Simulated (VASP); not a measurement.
BiO: vibrations by perturbation theory with PBEsol

BiO:

```
CELL_PARAMETERS angstrom
3.17118 0.00000 0.00000
0.00000 3.17118 0.00000
0.00000 0.00000 3.17118
ATOMIC_POSITIONS crystal
Bi 0.00000 0.00000 0.00000
O 0.50000 0.50000 0.50000
```

```yaml
Program: VASP 6.6.1
Task: vibrations by perturbation theory
Functional: PBEsol
Potentials_or_basis: VASP PAW PBE potentials, release 64 (Bi_d, O)
Cutoff: 600 eV
k_mesh: 10 × 10 × 10
Occupations: methfessel-paxton, width 0.2 eV
Spin: no spin polarisation
Dipole_correction: no
Further_INCAR_settings: ALGO = Normal; EDIFF = 1e-08; NBANDS = 18; IBRION = 8; NSW = 1
```

```
Highest phonon frequency at Γ, LO-TO splitting left out : 0 cm⁻¹
Most unstable mode                                      : 136i cm⁻¹
```

Phonon frequencies in cm⁻¹ (negative: imaginary):
```tsv
q point	frequencies
(0.000, 0.000, 0.000)	-136 -136 -136 0 0 0
```

Wall time 5.2 min on 1 thread of Intel Xeon 8481C (shared host), peak memory 0.34 GiB.

Caveat: some modes are imaginary.
